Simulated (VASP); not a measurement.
The system is SrHfN2.

```
Sr N Hf
1.0
     3.44771    0.00000    0.00000
     0.00000    3.44771    0.00000
     0.00000    0.00000    4.80071
Sr N Hf
1 2 1
Direct
  0.00000 0.00000 0.00000
  0.00000 0.00000 0.50000
  0.50000 0.50000 0.00000
  0.50000 0.50000 0.50000
```

Base run:

* Program: VASP 6.6.1
* Functional: PBE
* Potentials or basis: VASP PAW PBE potentials, release 64 (Sr_sv, N, Hf_pv)
* Cutoff: 600 eV
* k mesh: 6 × 6 × 4
* Occupations: fermi-dirac, width 0.001 eV
* Spin: no spin polarisation

Its results: band gap on the k mesh zero (bands 15 and 16 overlap by 0.59 eV); pressure 1.7 GPa.

Question: The run is repeated on the same cell with these changes: k mesh from 6 × 6 × 4, through Γ to 6 × 6 × 4, shifted; occupations from fermi-dirac, width 0.001 eV to fermi-dirac, width 0.02 eV. What comes out?

Answer: Band gap on the k mesh 0.23 eV (least direct gap 0.37 eV); pressure 1.6 GPa.

Caveats: spin-orbit coupling is left out, which moves the levels of the heavy elements; semilocal functionals underestimate gaps, and a narrow one can read as zero (at least some runs); a shifted mesh leaves out Γ, where band edges can lie (at least some runs).

A k mesh can miss the band edges.

Cost: of two timed runs behind this (PBE single point; inputs of 4 atoms), the shorter needed 37 s of wall time and the longer 67 s, on one MPI rank of Intel Xeon (Emerald Rapids) or Intel Xeon 8481C. Launch command: `mpirun -np 1 vasp_std > vasp.out`. The hosts were shared with other jobs.
